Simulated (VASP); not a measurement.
# K2S (Fm-3m) in VASP: further runs

Aim: see how the results for K2S move with the level of theory and the settings. Levels: PBE-based screened hybrid with 30 % exact exchange, PBE-based screened hybrid with 50 % exact exchange. Tasks: single point.

Program: VASP 6.6.1. These are calculated values, not measurements. Logs are shortened: lines on timing, memory, paths and dates and some standing lists are left out, and cuts for length are marked.

## 1. The cell of the first run

The structure is cubic, space group Fm-3m (No. 225). Conventional cell: a = 7.406 Å, b = 7.406 Å, c = 7.406 Å, α = 90.00°, β = 90.00°, γ = 90.00°. S (site symmetry m-3m) has 8 K at 3.21 Å within 4.2 Å. K (site symmetry -43m) has 4 S at 3.21 Å and 6 K at 3.70 Å within 4.2 Å.

## 2. Single point, PBE-based screened hybrid with 30 % exact exchange

Input file POSCAR:

```
K2S
1.0
    0.0000000000      3.7027568507      3.7027568507
    3.7027568507      0.0000000000      3.7027568507
    3.7027568507      3.7027568507      0.0000000000
S K
1 2
Direct
    0.0000000000      0.0000000000      0.0000000000
    0.2500000000      0.2500000000      0.2500000000
    0.7500000000      0.7500000000      0.7500000000
```

Input file INCAR.step1:

```
PREC = Accurate
ENCUT = 400
EDIFF = 1E-5
ISMEAR = 0
SIGMA = 0.01
LREAL = False
LASPH = True
NELM = 120
ALGO = Normal
ISIF = 2
LWAVE = True
LCHARG = False
GGA = PE
NBANDS = 19
GGA_COMPAT = False
```

Input file INCAR.step2:

```
PREC = Accurate
ENCUT = 400
EDIFF = 1E-6
ISMEAR = 0
SIGMA = 0.01
LREAL = False
LASPH = True
NELM = 120
ALGO = Normal
ISIF = 2
LWAVE = False
LCHARG = False
GGA = PE
LHFCALC = True
AEXX = 0.3
HFSCREEN = 0.3
PRECFOCK = Normal
ISTART = 1
NBANDS = 19
GGA_COMPAT = False
```

Input file KPOINTS:

```
regular mesh
0
Gamma
  4 4 4
```

Potentials or basis: VASP PAW PBE potentials, release 64 (S, K_sv).

Started as:

```console
> cat potpaw_PBE.64/S/POTCAR potpaw_PBE.64/K_sv/POTCAR > POTCAR
> cp INCAR.step1 INCAR
> mpirun -np 1 vasp_std > vasp.out
> cp INCAR.step2 INCAR
> mpirun -np 1 vasp_std > vasp.out
```

OUTCAR:

```text
PREC = Accurate
   ENCUT = 400
   EDIFF = 1E-6
   ISMEAR = 0
   LREAL = False
   LASPH = True
   NELM = 120
   ISIF = 2
   GGA = PE
   LHFCALC = True
   AEXX = 0.3
   HFSCREEN = 0.3
   PRECFOCK = Normal
   ISTART = 1

 ion  position               nearest neighbor table
   1  0.000  0.000  0.000-   3 3.21   3 3.21   3 3.21   2 3.21   3 3.21   2 3.21   2 3.21   2 3.21

   2  0.250  0.250  0.250-   1 3.21   1 3.21   1 3.21   1 3.21   3 3.70   3 3.70   3 3.70   3 3.70
                             3 3.70   3 3.70
   3  0.750  0.750  0.750-   1 3.21   1 3.21   1 3.21   1 3.21   2 3.70   2 3.70   2 3.70   2 3.70
                             2 3.70   2 3.70

  LATTYP: Found a face centered cubic cell.
 ALAT       =     7.4055137014

  Lattice vectors:

 A1 = (   0.0000000000,   3.7027568507,   3.7027568507)
 A2 = (   3.7027568507,   0.0000000000,   3.7027568507)
 A3 = (   3.7027568507,   3.7027568507,   0.0000000000)

Analysis of symmetry for initial positions (statically):
=====================================================================
 Subroutine PRICEL returns:
 Original cell was already a primitive cell.

 Routine SETGRP: Setting up the symmetry group for a
 face centered cubic supercell.

 Subroutine GETGRP returns: Found 48 space group operations
 (whereof 48 operations were pure point group operations)
 out of a pool of 48 trial point group operations.

The static configuration has the point symmetry O_h .

Analysis of symmetry for dynamics (positions and initial velocities):
=====================================================================
 Subroutine PRICEL returns:
 Original cell was already a primitive cell.

 Routine SETGRP: Setting up the symmetry group for a
 face centered cubic supercell.

 Subroutine GETGRP returns: Found 48 space group operations
 (whereof 48 operations were pure point group operations)
 out of a pool of 48 trial point group operations.

The dynamic configuration has the point symmetry O_h .

 Subroutine INISYM returns: Found 48 space group operations
 (whereof 48 operations are pure point group operations),
 and found     1 'primitive' translations

----------------------------------------------------------------------------------------

                                     Primitive cell

  volume of cell :     101.5326

  direct lattice vectors                    reciprocal lattice vectors
[... 78 lines left out ...]
   ISIF   =      2    stress and relaxation
   ISYM   =      3    0-nonsym 1-usesym 2-fastsym
   POTIM  = 0.5000    time-step for ionic-motion
   TEBEG  =    0.0;   TEEND  =   0.0 temperature during run
   PSTRESS=    0.0 pullay stress
   NELECT =      24.0000    total number of electrons
   NUPDOWN=      -1.0000    fix difference up-down
   EMIN   =  10.00;   EMAX   =-10.00  energy-range for DOS
   EFERMI =   0.00;   METHOD = LEGACY
   ISMEAR =     0;   SIGMA  =   0.01  broadening in eV -4-tet -1-fermi 0-gaus
   EFERMI_NEDOS =   21; number of points for ismear=-14 and -15
   IALGO  =     38    algorithm
   IMIX   =      1    mixing-type and parameters
     AMIX     =   0.40;   BMIX     =  1.00
     AMIX_MAG =   1.60;   BMIX_MAG =  1.00
  volume/ion in A,a.u.               =      33.84       228.39
  Fermi-wavevector in a.u.,A,eV,Ry     =   1.012224  1.912826 13.940500  1.024598
  Thomas-Fermi vector in A             =   2.145321
   LORBIT       =      0    0 simple, 1 ext, 2 COOP (PROOUT), +10 PAW based schemes
   GGA     = PE    functional components
   LHFCALC =     T    Hartree Fock is set to
   PRECFOCK=normal    Normal, Fast or Accurate (Low or Medium for compatibility)
   ENCUT4O =  -1.0   cutoff for four orbital integrals eV
   NKREDX  =     1    reduce k-point grid by
   NKREDY  =     1    reduce k-point grid by
   NKREDZ  =     1    reduce k-point grid by
   AEXX    =    0.3000 exact exchange contribution
   HFSCREEN=    0.3000 screening length (either q_TF or 0.3 A-1)
   HFSCREENC=   0.3000 screening length for correlation (either q_TF or 0.3 A-1)
   ENCUTFOCK=  -1.0 apply spherical cutoff to Coloumb kernel
   IVDW    =     0    specifies the selected vdW correction
   LEPSILON=     F    determine dielectric tensor
   LRPA    =     F    only Hartree local field effects (RPA)
 non-spin polarized calculation
 Gauss-broadening in eV      SIGMA  =   0.01
  energy-cutoff  :      400.00
  volume of cell :      101.53
 maximum number of plane-waves:      1859
 NGX is ok and might be reduce to    36

 number of electron      23.9999996 magnetization

 Free energy of the ion-electron system (eV)
  ---------------------------------------------------
  ext. energy  EPLUGINS =         0.00000000
  ---------------------------------------------------
  free energy    TOTEN  =       -10.80597945 eV

  energy without entropy =      -10.80597945  energy(sigma->0) =      -10.80597945

 E-fermi :  -0.9488     XC(G=0):  -6.0785

 val. band max:       -1.0218456321   @ k =   0.5000   0.5000   0.0000
 cond. band min:       2.2278285163   @ k =   0.0000   0.0000   0.0000
 fundamental gap:      3.2496741484
 Fermi energy:        -0.9488430238

 k-point     1 :       0.0000    0.0000    0.0000
  band No.  band energies     occupation
      1     -32.9919      2.00000
      2     -32.9071      2.00000
      3     -14.9777      2.00000
      4     -14.9777      2.00000
      5     -14.9777      2.00000
      6     -14.7382      2.00000
[... 153 lines left out ...]
      6     -14.8754      2.00000
[... 11 lines left out ...]
     18       7.5558      0.00000
     19       8.1057      0.00000

------------------------ aborting loop because EDIFF is reached ----------------------------------------

  FORCE on cell =-STRESS in cart. coord.  units (eV):
  Direction    XX          YY          ZZ          XY          YZ          ZX
  --------------------------------------------------------------------------------------
  -------------------------------------------------------------------------------------
  Total        0.1091266      0.1091266      0.1091266      0.0000000      0.0000000     -0.0000000
  in kB        1.7220094      1.7220094      1.7220094      0.0000000      0.0000000     -0.0000000
  external PRESSURE =       1.7220094 kB  Pullay stress =       0.0000000 kB

 VOLUME and BASIS-vectors are now :
 -----------------------------------------------------------------------------
  energy-cutoff  :      400.00
  volume of cell :      101.53
      direct lattice vectors                 reciprocal lattice vectors
     0.000000000  3.702756851  3.702756851    -0.135034522  0.135034522  0.135034522
     3.702756851  0.000000000  3.702756851     0.135034522 -0.135034522  0.135034522
     3.702756851  3.702756851  0.000000000     0.135034522  0.135034522 -0.135034522

 POSITION                                       TOTAL-FORCE (eV/Angst)
 -----------------------------------------------------------------------------------
      0.00000      0.00000      0.00000         0.000000     -0.000000     -0.000000
      1.85138      1.85138      1.85138         0.000000      0.000000     -0.000000
      5.55414      5.55414      5.55414        -0.000000      0.000000      0.000000
 -----------------------------------------------------------------------------------
    total drift:                                0.000001      0.000003      0.000002

  FREE ENERGIE OF THE ION-ELECTRON SYSTEM (eV)
  ---------------------------------------------------
  free  energy   TOTEN  =       -10.8059794489 eV

  energy  without entropy=      -10.8059794489  energy(sigma->0) =      -10.80597945
```

OUTCAR.step1:

```text
PREC = Accurate
   ENCUT = 400
   EDIFF = 1E-5
   ISMEAR = 0
   LREAL = False
[... 386 lines left out ...]
      0.00000      0.00000      0.00000         0.000000     -0.000000      0.000000
      1.85138      1.85138      1.85138        -0.000000     -0.000000     -0.000000
      5.55414      5.55414      5.55414         0.000000      0.000000      0.000000
 -----------------------------------------------------------------------------------
    total drift:                                0.000000      0.000000      0.000000

  FREE ENERGIE OF THE ION-ELECTRON SYSTEM (eV)
  ---------------------------------------------------
  free  energy   TOTEN  =        -9.4163600723 eV

  energy  without entropy=       -9.4163600723  energy(sigma->0) =       -9.41636007
```

Wall time 27 min (1 thread of Oxide Virtual Turin-like, shared host); peak memory 0.29 GiB.

What came out:

| Quantity | Value |
| --- | --- |
| Free energy | -10.8060 eV |
| Pressure | 0.2 GPa |
| Band gap on the k mesh | 3.25 eV (least direct gap 3.43 eV) |

Levels at points of the mesh, in eV from the valence-band top:
```tsv
k point	band 8	band 9	band 10	band 11	band 12	band 13	band 14	band 15	band 16	band 17
(0.00, 0.00, 0.00)	-13.72	-10.75	-0.18	-0.18	-0.18	3.25	6.64	6.64	8.70	8.70
(0.50, 0.00, 0.00)	-13.84	-10.51	-0.62	-0.06	-0.06	5.65	6.01	6.89	6.89	8.93
(0.50, 0.50, 0.00)	-13.65	-10.46	-0.75	0.00	0.00	4.37	6.39	7.75	7.96	8.79
```

Caveat: the structure was generated, so it needn't be the stable form of K2S; the PAW data sets were made with another functional, which shifts forces and pressure a little. A k mesh can miss the band edges.

## 3. Single point, PBE-based screened hybrid with 50 % exact exchange

POSCAR is that of step 2.

Input file INCAR.step1:

```
  ALGO = Normal
  EDIFF = 1E-5
  ENCUT = 400
  GGA = PE
  GGA_COMPAT = F
  ISIF = 2
  ISMEAR = 0
  LASPH = T
  LCHARG = F
  LREAL = F
  LWAVE = T
  NBANDS = 19
  NELM = 120
  PREC = Accurate
  SIGMA = 0.01
```

Input file INCAR.step2:

```
  AEXX = 0.5
  ALGO = Normal
  EDIFF = 1E-6
  ENCUT = 400
  GGA = PE
  GGA_COMPAT = F
  HFSCREEN = 0.1
  ISIF = 2
  ISMEAR = 0
  ISTART = 1
  LASPH = T
  LCHARG = F
  LHFCALC = T
  LREAL = F
  LWAVE = F
  NBANDS = 19
  NELM = 120
  PREC = Accurate
  PRECFOCK = Normal
  SIGMA = 0.01
```

Input file KPOINTS:

```
k-points
0
Gamma
  4 4 4
```

Potentials or basis: VASP PAW PBE potentials, release 64 (S, K_sv).

Started as:

```console
> cat potpaw_PBE.64/S/POTCAR potpaw_PBE.64/K_sv/POTCAR > POTCAR
> cp INCAR.step1 INCAR
> mpirun -np 1 vasp_std > vasp.out
> cp INCAR.step2 INCAR
> mpirun -np 1 vasp_std > vasp.out
```

OUTCAR:

```text
AEXX = 0.5
   EDIFF = 1E-6
   ENCUT = 400
   GGA = PE
   HFSCREEN = 0.1
   ISIF = 2
   ISMEAR = 0
   ISTART = 1
   LASPH = T
   LHFCALC = T
   LREAL = F
   NELM = 120
   PREC = Accurate
   PRECFOCK = Normal

 ion  position               nearest neighbor table
   1  0.000  0.000  0.000-   3 3.21   3 3.21   3 3.21   2 3.21   3 3.21   2 3.21   2 3.21   2 3.21

   2  0.250  0.250  0.250-   1 3.21   1 3.21   1 3.21   1 3.21   3 3.70   3 3.70   3 3.70   3 3.70
                             3 3.70   3 3.70
   3  0.750  0.750  0.750-   1 3.21   1 3.21   1 3.21   1 3.21   2 3.70   2 3.70   2 3.70   2 3.70
                             2 3.70   2 3.70

  LATTYP: Found a face centered cubic cell.
 ALAT       =     7.4055137014

  Lattice vectors:

 A1 = (   0.0000000000,   3.7027568507,   3.7027568507)
 A2 = (   3.7027568507,   0.0000000000,   3.7027568507)
 A3 = (   3.7027568507,   3.7027568507,   0.0000000000)

Analysis of symmetry for initial positions (statically):
=====================================================================
 Subroutine PRICEL returns:
 Original cell was already a primitive cell.
[... 161 lines left out ...]

  energy without entropy =      -13.19088823  energy(sigma->0) =      -13.19088823

 E-fermi :  -2.0484     XC(G=0):  -4.6048

 val. band max:       -2.1633360487   @ k =   0.5000   0.5000   0.0000
 cond. band min:       2.7969581897   @ k =   0.0000   0.0000   0.0000
 fundamental gap:      4.9602942384
 Fermi energy:        -2.0484110206

 k-point     1 :       0.0000    0.0000    0.0000
  band No.  band energies     occupation
      1     -36.1161      2.00000
      2     -36.0287      2.00000
      3     -16.9810      2.00000
      4     -16.9810      2.00000
      5     -16.9810      2.00000
      6     -16.7335      2.00000
[... 153 lines left out ...]
      6     -16.8773      2.00000
[... 11 lines left out ...]
     18       8.5682      0.00000
     19       9.1377      0.00000

------------------------ aborting loop because EDIFF is reached ----------------------------------------

  FORCE on cell =-STRESS in cart. coord.  units (eV):
  Direction    XX          YY          ZZ          XY          YZ          ZX
  --------------------------------------------------------------------------------------
  -------------------------------------------------------------------------------------
  Total       -0.1164244     -0.1164244     -0.1164244      0.0000000      0.0000000     -0.0000000
  in kB       -1.8371691     -1.8371691     -1.8371691      0.0000000      0.0000000     -0.0000000
  external PRESSURE =      -1.8371691 kB  Pullay stress =       0.0000000 kB

 VOLUME and BASIS-vectors are now :
 -----------------------------------------------------------------------------
  energy-cutoff  :      400.00
  volume of cell :      101.53
      direct lattice vectors                 reciprocal lattice vectors
     0.000000000  3.702756851  3.702756851    -0.135034522  0.135034522  0.135034522
     3.702756851  0.000000000  3.702756851     0.135034522 -0.135034522  0.135034522
     3.702756851  3.702756851  0.000000000     0.135034522  0.135034522 -0.135034522

 POSITION                                       TOTAL-FORCE (eV/Angst)
 -----------------------------------------------------------------------------------
      0.00000      0.00000      0.00000        -0.000000     -0.000000      0.000000
      1.85138      1.85138      1.85138        -0.000000     -0.000000     -0.000000
      5.55414      5.55414      5.55414         0.000000      0.000000      0.000000
 -----------------------------------------------------------------------------------
    total drift:                               -0.000000     -0.000000     -0.000000

  FREE ENERGIE OF THE ION-ELECTRON SYSTEM (eV)
  ---------------------------------------------------
  free  energy   TOTEN  =       -13.1908882262 eV

  energy  without entropy=      -13.1908882262  energy(sigma->0) =      -13.19088823
```

OSZICAR.step1:

```text
N       E                     dE             d eps       ncg     rms          rms(c)
DAV:   1     0.136378129244E+03    0.13638E+03   -0.96020E+03   304   0.902E+02
DAV:   2     0.598901748531E+00   -0.13578E+03   -0.13315E+03   347   0.275E+02
DAV:   3    -0.105762900260E+02   -0.11175E+02   -0.11141E+02   541   0.596E+01
DAV:   4    -0.108482750505E+02   -0.27199E+00   -0.27186E+00   440   0.871E+00
DAV:   5    -0.108604038725E+02   -0.12129E-01   -0.12128E-01   472   0.125E+00    0.529E+00
DAV:   6    -0.948173302600E+01    0.13787E+01   -0.36868E+00   406   0.729E+00    0.481E+00
DAV:   7    -0.939875920385E+01    0.82974E-01   -0.96314E-01   397   0.310E+00    0.351E+00
DAV:   8    -0.942753740977E+01   -0.28778E-01   -0.27523E-01   334   0.201E+00    0.110E+00
DAV:   9    -0.941053618761E+01    0.17001E-01   -0.93172E-02   346   0.872E-01    0.575E-01
DAV:  10    -0.941695922250E+01   -0.64230E-02   -0.12105E-02   334   0.399E-01    0.177E-01
DAV:  11    -0.941607635946E+01    0.88286E-03   -0.67139E-03   348   0.249E-01    0.115E-01
DAV:  12    -0.941636739586E+01   -0.29104E-03   -0.23902E-03   343   0.140E-01    0.117E-01
DAV:  13    -0.941635737178E+01    0.10024E-04   -0.95368E-04   353   0.975E-02    0.288E-02
DAV:  14    -0.941636007232E+01   -0.27005E-05   -0.32359E-05   276   0.264E-02
   1 F= -.94163601E+01 E0= -.94163601E+01  d E =-.133312E-55
```

It took 47 min on 1 thread of Oxide Virtual Turin-like, shared host; peak memory 0.28 GiB.

Results:

```yaml
Free_energy: -13.1909 eV
Pressure: -0.2 GPa
Band_gap_on_the_k_mesh: 4.96 eV (least direct gap 5.13 eV)
```

Levels at points of the mesh, in eV from the valence-band top:
| k point | band 8 | band 9 | band 10 | band 11 | band 12 | band 13 | band 14 | band 15 | band 16 | band 17 |
| --- | --- | --- | --- | --- | --- | --- | --- | --- | --- | --- |
| (0.00, 0.00, 0.00) | -14.57 | -11.63 | -0.17 | -0.17 | -0.17 | 4.96 | 8.70 | 8.70 | 10.80 | 10.80 |
| (0.50, 0.00, 0.00) | -14.70 | -11.36 | -0.67 | -0.05 | -0.05 | 7.45 | 7.89 | 8.85 | 8.85 | 11.11 |
| (0.50, 0.50, 0.00) | -14.50 | -11.30 | -0.79 | 0.00 | 0.00 | 6.09 | 8.38 | 9.81 | 10.16 | 10.86 |

Caveat: the structure was generated, so it needn't be the stable form of K2S; the PAW data sets were made with another functional, which shifts forces and pressure a little. A k mesh can miss the band edges.
